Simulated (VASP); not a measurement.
# Tl3Mo: single point with PBE0

Tl3Mo:

```
Mo Tl
1.0
     3.38191    5.85764    0.00000
    -3.38191    5.85764    0.00000
     0.00000    0.00000    5.39271
Mo Tl
2 6
Direct
  0.33330 0.33340 0.25000
  0.66660 0.66670 0.75000
  0.83300 0.83300 0.25000
  0.16700 0.66600 0.75000
  0.33400 0.83300 0.25000
  0.16700 0.16700 0.75000
  0.83300 0.33400 0.25000
  0.66600 0.16700 0.75000
```

```json
{
  "Program": "VASP 6.6.1",
  "Task": "single point",
  "Functional": "PBE0",
  "Potentials or basis": "VASP PAW PBE potentials, release 64 (Mo_sv, Tl_d)",
  "Cutoff": "520 eV",
  "k mesh": "2 × 2 × 2",
  "Occupations": "fermi-dirac, width 0.1 eV",
  "Spin": "no spin polarisation",
  "Dipole correction": "no",
  "Grid for exact exchange (PRECFOCK)": "Fast",
  "Further INCAR settings": "ALGO = Normal; EDIFF = 1e-06; NBANDS = 63",
  "Share of exact exchange": "0.25"
}
```

| Quantity | Value |
| --- | --- |
| Pressure | -10.2 GPa |
| Largest force | 0.483 eV/Å |
| Band gap on the k mesh | zero (bands 53 and 54 overlap by 1.24 eV) |

Forces on the atoms (eV/Å):
```
Mo   0.000  0.000  0.000
Mo   0.000  0.000  0.000
Tl   0.000 -0.483  0.000
Tl   0.418 -0.241  0.000
Tl   0.418  0.241  0.000
Tl   0.000  0.483  0.000
Tl  -0.418  0.241  0.000
Tl  -0.418 -0.241  0.000
```

Stress tensor (GPa, compression positive):
```
-13.02   0.00   0.00
  0.00 -13.02   0.00
  0.00   0.00  -4.61
```

Levels at points of the mesh, in eV from the Fermi level:
| k point | band 51 | band 52 | band 53 | band 54 | band 55 | band 56 |
| --- | --- | --- | --- | --- | --- | --- |
| (0.00, 0.00, 0.00) | -1.38 | -0.85 | -0.85 | -0.35 | 0.75 | 0.75 |
| (0.50, 0.00, 0.00) | -1.15 | -0.78 | -0.65 | -0.64 | 0.81 | 1.11 |
| (0.50, 0.50, 0.00) | -1.16 | -0.78 | -0.65 | -0.64 | 0.81 | 1.11 |
| (0.00, 0.00, 0.50) | -1.36 | -1.36 | 0.54 | 0.54 | 0.54 | 0.54 |
| (0.50, 0.00, 0.50) | -0.82 | -0.82 | 0.60 | 0.60 | 0.71 | 0.71 |
| (0.50, 0.50, 0.50) | -0.82 | -0.82 | 0.60 | 0.60 | 0.71 | 0.71 |

Wall time 27 min on 2 MPI ranks on AMD EPYC 7R13 Processor (Zen 3) (shared host), peak memory 0.38 GiB a rank.

Caveat: the k points lie up to 0.58 Å⁻¹ apart, too coarse for converged energies and pressures of a metal; the PAW data sets were made with another functional, which shifts forces and pressure a little; spin-orbit coupling is left out, which moves the levels of the heavy elements.
